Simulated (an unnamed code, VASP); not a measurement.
# Two plane-wave programs on CdH6

```
Cd H
1.0
     5.95419    0.00000    0.00000
     0.00000    5.95419    0.00000
     0.00000    0.00000    5.95419
Cd H
1 6
Cartesian
  0.0000 0.0000 0.0000
  5.5790 2.9771 2.9771
  0.3752 2.9771 2.9771
  2.9771 2.9771 5.5790
  2.9771 2.9771 0.3752
  2.9771 0.3752 2.9771
  2.9771 5.5790 2.9771
```

Change from the starting cell: species swapped into the YB6 type (Pm-3m, No. 221).

Alike in both runs: functional PBE; k mesh 4 × 4 × 4; occupations gaussian, width 0.02 eV; no spin polarisation.

The unnamed code relaxed the structure, and its values are those at the end. VASP's run is a single point on that final structure, the one shown.

|  | VASP | unnamed code |
| --- | --- | --- |
| version | VASP 6.6.1 | unnamed code |
| potentials or method | VASP PAW PBE potentials, release 64 (Cd, H) | scalar-relativistic, plane waves, PAW |
| plane-wave cutoff (eV) | 520 | 420 |
| valence electrons in the cell | 18 | 26 |

|  | VASP | unnamed code | unnamed code less VASP |
| --- | --- | --- | --- |
| gap on the k mesh at the Fermi level (eV) | 3.76 | 3.76 | -0.001 |
| least direct gap on the mesh (eV) | 3.76 | 3.76 | -0.001 |
| pressure (GPa) | 0.0 | 0.0 | +0.07 |
| rms of the force components (eV/Å) | 0.007 | 0.001 | -0.0063 |

VASP's potentials hold 18 valence electrons a cell and the unnamed code's 26, so a difference there can come from the potentials and not from the codes. The unnamed code's warnings: xc potential rough in thin density.

How long it took:

|  | unnamed code | VASP |
| --- | --- | --- |
| wall time | 10 s | not given |
| run on | 1 thread | 1 core |
| processor | Intel Xeon at 2.5 GHz (Skylake/Cascade Lake) | virtual AMD Turin |
| launch command | `dft run input.yaml --threads 1 --pin off --max-ram 2560MiB --backend cpu --events-out ev --progress --plain --runs-dir out` | `mpirun -np 1 vasp_std > vasp.out` |

Each time is that of a single run on a host shared with other jobs, which can slow it. The unnamed code's time covers its whole relaxation, of 2 steps. The unnamed code was a development build.
